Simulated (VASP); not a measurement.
Here is a VASP 6.6.1 calculation.

Contents of INCAR:

```
SYSTEM = Ga2SnTe2
  ALGO = Fast
  EDIFF = 1E-6
  EDIFFG = -0.04
  ENCUT = 600
  GGA = PE
  IBRION = 2
  ISIF = 3
  ISMEAR = 0
  LASPH = .True.
  LCHARG = .False.
  LREAL = .False.
  LWAVE = .False.
  NELM = 60
  NSW = 90
  PREC = Accurate
  SIGMA = 0.1
```

Contents of KPOINTS:

```
k-points
0
Gamma
  4 4 4
  0 0 0
```

The input POSCAR:

```
Ga2SnTe2
1.0
    4.7695199200      0.0000000000      0.0000000000
    0.0000000000      4.7695199200      0.0000000000
    0.0000000000      0.0000000000      6.4697133400
Ga Sn Te
2 1 2
Direct
    0.0000000000      0.5000000000      0.5000000000
    0.5000000000      0.0000000000      0.5000000000
    0.0000000000      0.0000000000      0.0000000000
    0.5000000000      0.5000000000      0.2399999900
    0.5000000000      0.5000000000      0.7600000100
```

Potentials or basis: VASP PAW PBE potentials, release 64 (Ga_d, Sn_d, Te).

Command:

```console
$ cat potpaw_PBE.64/Ga_d/POTCAR potpaw_PBE.64/Sn_d/POTCAR potpaw_PBE.64/Te/POTCAR > POTCAR
$ mpirun -np 1 vasp_std > vasp.out
```

Task: Predict the relaxed cell.

Result: a = 4.138 Å, b = 4.138 Å, c = 8.001 Å, α = 90.00°, β = 90.00°, γ = 90.00°.

Task: Estimate the space group after relaxing (to 0.1 Å).

Result: P4/mmm (No. 123).

Task: Predict the relaxed volume.

Result: 27.40 Å³/atom.

Stress tensor (GPa, compression positive):
```
-0.17  0.00  0.00
 0.00 -0.17  0.00
 0.00  0.00 -0.05
```

Caveat: a cell axis changed by over 15 % at a fixed basis, so the end point is rough.

Timing: the PBE cell relaxation behind this (5 atoms in its input) took 8.6 min of wall time on one MPI rank of Intel Xeon 6975P-C (Granite Rapids). The host was shared with other jobs.
